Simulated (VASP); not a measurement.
# AlAs2 (Cmcm) in VASP: relaxation of cell and atoms with PBE

Aim: the relaxation of cell and atoms of AlAs2 with PBE.

All numbers are computed with VASP 6.6.1; they aren't measurements. Logs are shortened: lines on timing, memory, paths and dates and some standing lists are left out, and cuts for length are marked.

### Step 1. The cell of the first run

Symmetry: Cmcm, No. 63, orthorhombic system. Conventional cell: a = 8.937 Å, b = 5.068 Å, c = 4.935 Å, α = 90.00°, β = 90.00°, γ = 90.00°. Within 3.8 Å of Al (site symmetry m2m) lie 10 As at 2.91 to 2.95 Å and 4 Al at 3.33 to 3.76 Å. Within 3.8 Å of As (site symmetry m) lie 9 As at 2.87 to 3.76 Å and 5 Al at 2.91 to 2.95 Å.

### Step 2. Relaxation of cell and atoms, PBE

Contents of INCAR:

```
SYSTEM = AlAs2
PREC = Accurate
ENCUT = 500
EDIFF = 1E-7
ISMEAR = 0
SIGMA = 0.1
LREAL = .False.
LASPH = .True.
NELM = 120
ALGO = Normal
ISIF = 3
LWAVE = .False.
LCHARG = .False.
GGA = PE
IBRION = 2
NSW = 90
EDIFFG = -0.04
GGA_COMPAT = .False.
NELMIN = 4
```

Contents of KPOINTS:

```
regular mesh
0
Gamma
  4 4 4
  0 0 0
```

Contents of POSCAR:

```
AlAs2
1.0
    4.4682839866     -2.5338889384      0.0000000000
    4.4682839866      2.5338889384      0.0000000000
    0.0000000000      0.0000000000      4.9350252755
Al As
2 4
Direct
    0.7800000000      0.2200000000      0.7500000000
    0.2200000000      0.7800000000      0.2500000000
    0.8900000000      0.4500000000      0.2500000000
    0.5500000000      0.1100000000      0.2500000000
    0.4500000000      0.8900000000      0.7500000000
    0.1100000000      0.5500000000      0.7500000000
```

Potentials or basis: VASP PAW PBE potentials, release 64 (Al, As).

Launch:

```
$ cat potpaw_PBE.64/Al/POTCAR potpaw_PBE.64/As/POTCAR > POTCAR
$ mpirun -np 1 vasp_std > vasp.out
```

OUTCAR:

```text
SYSTEM = AlAs2
   PREC = Accurate
   ENCUT = 500
   EDIFF = 1E-7
   ISMEAR = 0
   LREAL = .False.
   LASPH = .True.
   NELM = 120
   ISIF = 3
   GGA = PE
   IBRION = 2
   NSW = 90
   EDIFFG = -0.04
   NELMIN = 4

 ion  position               nearest neighbor table
   1  0.780  0.220  0.750-   3 2.91   4 2.91   3 2.91   4 2.91   5 2.95   6 2.95   5 2.95   5 2.95
                             6 2.95   6 2.95   2 3.33   2 3.33
   2  0.220  0.780  0.250-   5 2.91   6 2.91   5 2.91   6 2.91   3 2.95   4 2.95   3 2.95   3 2.95
                             4 2.95   4 2.95   1 3.33   1 3.33
   3  0.890  0.450  0.250-   6 2.87   6 2.87   4 2.91   4 2.91   1 2.91   1 2.91   2 2.95   2 2.95
                             2 2.95
   4  0.550  0.110  0.250-   5 2.87   5 2.87   3 2.91   3 2.91   1 2.91   1 2.91   2 2.95   2 2.95
                             2 2.95
   5  0.450  0.890  0.750-   4 2.87   4 2.87   6 2.91   6 2.91   2 2.91   2 2.91   1 2.95   1 2.95
                             1 2.95
   6  0.110  0.550  0.750-   3 2.87   3 2.87   5 2.91   5 2.91   2 2.91   2 2.91   1 2.95   1 2.95
                             1 2.95

  LATTYP: Found a base centered orthorhombic cell.
 ALAT       =     5.0677778768
 B/A-ratio  =     1.7634095634
 C/A-ratio  =     0.9738045738

  Lattice vectors:

 A1 = (  -4.4682839866,  -2.5338889384,   0.0000000000)
 A2 = (   4.4682839866,  -2.5338889384,   0.0000000000)
 A3 = (   0.0000000000,   0.0000000000,   4.9350252755)

Analysis of symmetry for initial positions (statically):
=====================================================================
 Subroutine PRICEL returns:
 Original cell was already a primitive cell.

 Routine SETGRP: Setting up the symmetry group for a
 base centered orthorhombic supercell.

 Subroutine GETGRP returns: Found  8 space group operations
 (whereof  4 operations were pure point group operations)
 out of a pool of  8 trial point group operations.

The static configuration has the point symmetry C_2h.
 The point group associated with its full space group is D_2h.

Analysis of symmetry for dynamics (positions and initial velocities):
=====================================================================
 Subroutine PRICEL returns:
 Original cell was already a primitive cell.

 Routine SETGRP: Setting up the symmetry group for a
 base centered orthorhombic supercell.

 Subroutine GETGRP returns: Found  8 space group operations
 (whereof  4 operations were pure point group operations)
 out of a pool of  8 trial point group operations.

The dynamic configuration has the point symmetry C_2h.
 The point group associated with its full space group is D_2h.

 Subroutine INISYM returns: Found  8 space group operations
 (whereof  4 operations are pure point group operations),
 and found     1 'primitive' translations

----------------------------------------------------------------------------------------

                                     Primitive cell

  volume of cell :     111.7500

  direct lattice vectors                    reciprocal lattice vectors
     4.468283987 -2.533888938  0.000000000     0.111899781 -0.197325144  0.000000000
     4.468283987  2.533888938  0.000000000     0.111899781  0.197325144  0.000000000
     0.000000000  0.000000000  4.935025276     0.000000000  0.000000000  0.202633207

  length of vectors
     5.136745559  5.136745559  4.935025276     0.226845263  0.226845263  0.202633207

  position of ions in fractional coordinates (direct lattice)
     0.780000000  0.220000000  0.750000000
     0.220000000  0.780000000  0.250000000
     0.890000000  0.450000000  0.250000000
     0.550000000  0.110000000  0.250000000
     0.450000000  0.890000000  0.750000000
     0.110000000  0.550000000  0.750000000

  ion indices of the primitive-cell ions
   primitive index   ion index
                 1           1
                 2           2
                 3           3
                 4           4
                 5           5
                 6           6

----------------------------------------------------------------------------------------

 KPOINTS: regular mesh

Automatic generation of k-mesh.
 Grid dimensions read from file:
 generate k-points for:    4    4    4

 Generating k-lattice:

  Cartesian coordinates                     Fractional coordinates (reciprocal lattice)
     0.027974945 -0.049331286  0.000000000     0.250000000  0.000000000  0.000000000
     0.027974945  0.049331286  0.000000000     0.000000000  0.250000000  0.000000000
     0.000000000  0.000000000  0.050658302     0.000000000  0.000000000  0.250000000

  Length of vectors
     0.056711316  0.056711316  0.050658302

  Shift w.r.t. Gamma in fractional coordinates (k-lattice)
     0.000000000  0.000000000  0.000000000

 Subroutine IBZKPT returns following result:
 ===========================================

 Found     21 irreducible k-points:

 Following reciprocal coordinates:
            Coordinates               Weight
  0.000000  0.000000  0.000000      1.000000
  0.250000  0.000000  0.000000      4.000000
  0.500000  0.000000  0.000000      2.000000
  0.250000  0.250000  0.000000      2.000000
  0.500000  0.250000  0.000000      4.000000
 -0.250000  0.250000  0.000000      2.000000
[... 13 lines left out ...]
 -0.250000  0.250000  0.500000      2.000000
  0.500000  0.500000  0.500000      1.000000
   k-points           NKPTS =     21   k-points in BZ     NKDIM =     21   number of bands    NBANDS=     17
   number of dos      NEDOS =    301   number of ions     NIONS =      6
   total plane-waves  NPLWV =  57600
   dimension x,y,z NGX =    40 NGY =   40 NGZ =   36
   dimension x,y,z NGXF=    80 NGYF=   80 NGZF=   72
   ions per type =               2   4
   NGX,Y,Z   is equivalent  to a cutoff of  12.95, 12.95, 12.13 a.u.
   NGXF,Y,Z  is equivalent  to a cutoff of  25.89, 25.89, 24.25 a.u.
 SYSTEM =  AlAs2
   PREC   = accura    normal or accurate (medium, high low for compatibility)
   ISTART =      0    job   : 0-new  1-cont  2-samecut
   ICHARG =      2    charge: 1-file 2-atom 10-const
   ISPIN  =      1    spin polarized calculation?
   LNONCOLLINEAR =      F non collinear calculations
   LSORBIT =      F    spin-orbit coupling
   LASPH  =      T    aspherical Exc in radial PAW
   ENCUT  =  500.0 eV  36.75 Ry    6.06 a.u.   9.37  9.37  9.00*2*pi/ulx,y,z
   NELM   =    120;   NELMIN=  4; NELMDL= -5     # of ELM steps
   EDIFF  = 0.1E-06   stopping-criterion for ELM
   LREAL  =      F    real-space projection
   EDIFFG = -.4E-01   stopping-criterion for IOM
   NSW    =     90    number of steps for IOM
   IBRION =      2    ionic relax: 0-MD 1-quasi-New 2-CG
   NFREE  =      1    steps in history (QN), initial steepest desc. (CG)
   ISIF   =      3    stress and relaxation
   ISYM   =      2    0-nonsym 1-usesym 2-fastsym
   POTIM  = 0.5000    time-step for ionic-motion
   TEBEG  =    0.0;   TEEND  =   0.0 temperature during run
   PSTRESS=    0.0 pullay stress
   NELECT =      26.0000    total number of electrons
   NUPDOWN=      -1.0000    fix difference up-down
   EMIN   =  10.00;   EMAX   =-10.00  energy-range for DOS
   EFERMI =   0.00;   METHOD = LEGACY
   ISMEAR =     0;   SIGMA  =   0.10  broadening in eV -4-tet -1-fermi 0-gaus
   EFERMI_NEDOS =   21; number of points for ismear=-14 and -15
   IALGO  =     38    algorithm
   IMIX   =      4    mixing-type and parameters
     AMIX     =   0.40;   BMIX     =  1.00
     AMIX_MAG =   1.60;   BMIX_MAG =  1.00
  volume/ion in A,a.u.               =      18.63       125.69
  Fermi-wavevector in a.u.,A,eV,Ry     =   1.006893  1.902752 13.794046  1.013834
  Thomas-Fermi vector in A             =   2.139664
   LORBIT       =      0    0 simple, 1 ext, 2 COOP (PROOUT), +10 PAW based schemes
   GGA     = PE    functional components
   LHFCALC =     F    Hartree Fock is set to
   AEXX    =    0.0000 exact exchange contribution
   IVDW    =     0    specifies the selected vdW correction
   LEPSILON=     F    determine dielectric tensor
   LRPA    =     F    only Hartree local field effects (RPA)
 conjugate gradient relaxation of ions
 non-spin polarized calculation
 Gauss-broadening in eV      SIGMA  =   0.10
  energy-cutoff  :      500.00
  volume of cell :      111.75
 maximum number of plane-waves:      2862
 NGX is ok and might be reduce to    40

--------------------------------------- Ionic step        1  -------------------------------------------

 number of electron      25.9999999 magnetization

 Free energy of the ion-electron system (eV)
  ---------------------------------------------------
  ext. energy  EPLUGINS =         0.00000000
  ---------------------------------------------------
  free energy    TOTEN  =       -24.57375975 eV

  energy without entropy =      -24.56641329  energy(sigma->0) =      -24.57008652

------------------------ aborting loop because EDIFF is reached ----------------------------------------

  FORCE on cell =-STRESS in cart. coord.  units (eV):
  Direction    XX          YY          ZZ          XY          YZ          ZX
  --------------------------------------------------------------------------------------
  -------------------------------------------------------------------------------------
  Total       -0.8092097      0.2642844     -2.2230464      0.0000000      0.0000000      0.0000000
  in kB      -11.6017611      3.7890849    -31.8721528      0.0000000      0.0000000      0.0000000
  external PRESSURE =     -13.2282763 kB  Pullay stress =       0.0000000 kB
[... 101 lines left out ...]
  FREE ENERGIE OF THE ION-ELECTRON SYSTEM (eV)
  ---------------------------------------------------
  free  energy   TOTEN  =       -24.7757608077 eV

  energy  without entropy=      -24.7656571506  energy(sigma->0) =      -24.77070898

 E-fermi :   5.6307     XC(G=0): -10.0993

 val. band max:        5.6131342633   @ k =   0.0000   0.0000   0.0000
 cond. band min:       5.6757951104   @ k =   0.2500   0.2500   0.2500
 fundamental gap:      0.0626608471
 Fermi energy:         5.6307469300

 k-point     1 :       0.0000    0.0000    0.0000
  band No.  band energies     occupation
      1      -8.0083      2.00000
      2      -5.4565      2.00000
      3      -3.2480      2.00000
      4      -2.9472      2.00000
      5       0.2765      2.00000
      6       0.4542      2.00000
[... 397 lines left out ...]
      4      -4.4700      2.00000
      5      -0.3755      2.00000
      6      -0.3755      2.00000
[... 9 lines left out ...]
     16       8.6883      0.00000
     17       8.8914      0.00000

[... ionic steps 4 to 28 ...]

--------------------------------------- Ionic step       29  -------------------------------------------

 number of electron      26.0000002 magnetization

------------------------ aborting loop because EDIFF is reached ----------------------------------------
[... 75 lines left out ...]
--------------------------------------- Ionic step       31  -------------------------------------------

 number of electron      26.0000001 magnetization

 Free energy of the ion-electron system (eV)
  ---------------------------------------------------
  ext. energy  EPLUGINS =         0.00000000
  ---------------------------------------------------
  free energy    TOTEN  =       -25.83071016 eV

  energy without entropy =      -25.81614996  energy(sigma->0) =      -25.82343006

 E-fermi :   5.0431     XC(G=0):  -9.6860

 val. band max:        5.0131666404   @ k =   0.0000   0.0000   0.0000
 cond. band min:       5.0993661093   @ k =   0.5000   0.2500   0.2500
 fundamental gap:      0.0861994689
 Fermi energy:         5.0430560639

 k-point     1 :       0.0000    0.0000    0.0000
  band No.  band energies     occupation
      1      -8.7849      2.00000
      2      -6.3197      2.00000
      3      -4.6399      2.00000
      4      -3.1211      2.00000
      5      -0.5008      2.00000
      6      -0.1390      2.00000
[... 442 lines left out ...]
  FREE ENERGIE OF THE ION-ELECTRON SYSTEM (eV)
  ---------------------------------------------------
  free  energy   TOTEN  =       -25.8307101570 eV

  energy  without entropy=      -25.8161499626  energy(sigma->0) =      -25.82343006

 reached required accuracy - stopping structural energy minimisation
```

It took 17 min on 1 thread of Intel Xeon (Emerald Rapids), shared host; peak memory 0.25 GiB.

Results:

```yaml
Free_energy: -25.8307 eV
Relaxed_volume: 21.30 Å³/atom
Relaxed_cell: a = 5.832 Å, b = 5.832 Å, c = 4.928 Å, α = 90.00°, β = 90.00°, γ = 49.70°
Space_group_after_relaxing_to_0.1_Å: I4/mmm (No. 139)
Energy_gained_by_relaxing: 209.5 meV/atom
Ionic_steps: 31
Pressure_after_relaxing: -0.1 GPa
Largest_force_after_relaxing: 0.028 eV/Å
Band_gap_on_the_k_mesh: zero (bands 13 and 14 overlap by 3.72 eV)
```

Forces in eV/Å, atoms in the order of the input:
```
Al   0.000 -0.001  0.000
Al   0.000  0.001  0.000
As  -0.028  0.003  0.000
As   0.028  0.003  0.000
As  -0.028 -0.003  0.000
As   0.028 -0.003  0.000
```

Step by step:
| step | energy change (eV) | largest force (eV/Å) | pressure (GPa) | volume (Å³) |
| --- | --- | --- | --- | --- |
| 1 | 0.0000 | 0.7878 | -1.32 | 111.75 |
| 2 | -0.1367 | 0.6043 | 0.16 | 109.27 |
| 3 | -0.2020 | 0.4175 | 2.36 | 106.58 |
| 4 | -0.2069 | 0.4134 | 3.21 | 105.75 |
| 5 | -0.3110 | 0.4101 | 1.43 | 108.56 |
| 6 | -0.4098 | 0.4825 | -0.41 | 112.66 |
| 7 | -0.5042 | 0.0823 | -1.47 | 121.13 |
| 8 | -0.5097 | 0.3813 | -1.25 | 117.70 |
| 9 | -0.5162 | 0.2706 | -1.35 | 118.96 |
| 10 | -0.5751 | 0.1888 | -1.39 | 120.21 |
| 11 | -0.6884 | 0.3328 | -1.04 | 123.95 |
| 12 | -0.8702 | 0.2212 | -1.17 | 124.57 |
| 13 | -1.1102 | 0.4388 | -0.27 | 125.83 |
| 14 | -1.1212 | 0.5069 | 0.00 | 126.02 |
| 15 | -1.1221 | 0.5337 | 0.11 | 126.08 |
| 16 | -1.1433 | 0.5056 | 0.06 | 126.27 |
| 17 | -1.1961 | 0.3907 | 0.02 | 126.83 |
| 18 | -1.2250 | 0.1738 | 0.47 | 127.87 |
| 19 | -1.2304 | 0.1620 | 0.23 | 127.53 |
| 20 | -1.2309 | 0.1289 | 0.27 | 127.60 |
| 21 | -1.2355 | 0.0998 | -0.13 | 128.41 |
| 22 | -1.2368 | 0.0976 | -0.50 | 129.19 |
| 23 | -1.2396 | 0.0816 | -0.33 | 128.98 |
| 24 | -1.2420 | 0.1285 | 0.01 | 128.61 |
| 25 | -1.2453 | 0.1081 | 0.01 | 128.44 |
| 26 | -1.2520 | 0.0595 | 0.01 | 127.92 |
| 27 | -1.2511 | 0.1116 | 0.07 | 126.90 |
| 28 | -1.2540 | 0.0650 | 0.03 | 127.46 |
| 29 | -1.2559 | 0.0264 | 0.16 | 127.27 |
| 30 | -1.2564 | 0.0252 | 0.28 | 127.12 |
| 31 | -1.2570 | 0.0282 | -0.11 | 127.81 |

Final structure:
```cif
data_structure
_symmetry_space_group_name_H-M 'P 1'
_symmetry_Int_Tables_number 1
_cell_length_a 5.8316
_cell_length_b 5.8316
_cell_length_c 4.9279
_cell_angle_alpha 90.000
_cell_angle_beta 90.000
_cell_angle_gamma 49.703
_cell_volume 127.81
loop_
_atom_site_label
_atom_site_type_symbol
_atom_site_fract_x
_atom_site_fract_y
_atom_site_fract_z
_atom_site_occupancy
Al1 Al 0.74954 0.25046 0.75000 1
Al2 Al 0.25046 0.74954 0.25000 1
As1 As 0.86730 0.36645 0.25000 1
As2 As 0.63355 0.13270 0.25000 1
As3 As 0.36645 0.86730 0.75000 1
As4 As 0.13270 0.63355 0.75000 1
```

Levels at points of the mesh, in eV from the Fermi level:
| k point | band 9 | band 10 | band 11 | band 12 | band 13 | band 14 | band 15 | band 16 | band 17 |
| --- | --- | --- | --- | --- | --- | --- | --- | --- | --- |
| (0.00, 0.00, 0.00) | -2.54 | -1.87 | -1.39 | -1.31 | -1.26 | -0.03 | 1.09 | 1.13 | 1.15 |
| (0.50, 0.00, 0.00) | -3.26 | -3.25 | -1.16 | -1.16 | -0.70 | -0.69 | 2.25 | 2.25 | 2.70 |
| (0.50, 0.50, 0.00) | -2.55 | -1.83 | -1.62 | -1.57 | -1.37 | 0.12 | 0.56 | 1.17 | 1.99 |
| (0.00, 0.00, 0.50) | -3.83 | -3.83 | -1.71 | -1.71 | -1.21 | -1.21 | 2.01 | 2.01 | 4.37 |
| (0.50, 0.00, 0.50) | -2.19 | -2.19 | -0.16 | -0.16 | 1.61 | 1.61 | 2.50 | 2.50 | 3.53 |
| (0.50, 0.50, 0.50) | -1.89 | -1.89 | -1.13 | -1.13 | -0.10 | -0.10 | 1.80 | 1.80 | 2.31 |

The gap in the log of VASP goes by the Fermi energy; the results here count the filled bands.